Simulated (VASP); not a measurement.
# Ti2NO2: relaxation of the atoms with PBE+D3(BJ)

The system is Ti2NO2, a slab with vacuum.

```xyz
5
Lattice="2.9767 0.0000 0.0000 -1.4883 2.5779 0.0000 0.0000 0.0000 21.4262" Properties=species:S:1:pos:R:3 pbc="T T T"
Ti    0.0000    1.7186   11.9745
Ti    1.4883    0.8593    9.4517
N     0.0000    0.0000   10.7131
O     1.4883    0.8593   12.9262
O     0.0000    1.7186    8.5000
```

```yaml
Program: VASP 6.6.1
Task: relaxation of the atoms
Functional: PBE
Dispersion: D3(BJ)
Potentials_or_basis: VASP PAW PBE potentials, release 64 (Ti_sv, N, O)
Cutoff: 520 eV
k_mesh: 12 × 12 × 1
Occupations: gaussian, width 0.05 eV
Spin: no spin polarisation
Dipole_correction: yes
Further_INCAR_settings: ALGO = Normal; EDIFF = 1e-07; NELMDL = -8; IBRION = 2; EDIFFG = -0.04; NSW = 60
```

The energy gained by relaxing is 0.0 meV/atom, the ionic steps are 3 and the largest force after relaxing is 0.029 eV/Å. The band gap on the k mesh is zero (an odd number of electrons rules out a gap without spin polarisation) and the dispersion energy per atom is -0.241 eV.

Forces on the atoms (eV/Å):
```
Ti   0.000  0.000  0.029
Ti   0.000  0.000 -0.029
N    0.000  0.000  0.000
O    0.000  0.000  0.013
O    0.000  0.000 -0.013
```

The path:
```csv
step,energy change (eV),largest force (eV/Å),pressure (GPa)
1,0.0000,0.0562,0.20
2,-0.0001,0.0502,0.12
3,-0.0001,0.0291,0.14
```

Final structure:
```
CELL_PARAMETERS angstrom
2.97665 0.00000 0.00000
-1.48833 2.57786 0.00000
0.00000 0.00000 21.42620
ATOMIC_POSITIONS crystal
Ti 0.33333 0.66667 0.55883
Ti 0.66667 0.33333 0.44117
N 0.00000 0.00000 0.50000
O 0.66667 0.33333 0.60338
O 0.33333 0.66667 0.39662
```

Levels at points of the mesh, in eV from the Fermi level:
| k point | band 16 | band 17 | band 18 | band 19 | band 20 | band 21 | band 22 | band 23 | band 24 |
| --- | --- | --- | --- | --- | --- | --- | --- | --- | --- |
| (0.00, 0.00, 0.00) | -4.90 | -4.90 | -2.79 | -2.27 | -2.27 | 0.02 | 0.02 | 0.77 | 0.97 |
| (0.50, 0.00, 0.00) | -4.56 | -4.48 | -4.46 | -3.43 | -3.33 | -0.44 | 1.02 | 1.63 | 1.88 |

Run time: 6.3 min on 1 thread of Intel Xeon 8259CL, with other jobs on the host, peak memory 0.35 GiB.

Caveat: an odd number of electrons without spin polarisation forces a metal; a magnetic or distorted state may lie lower.
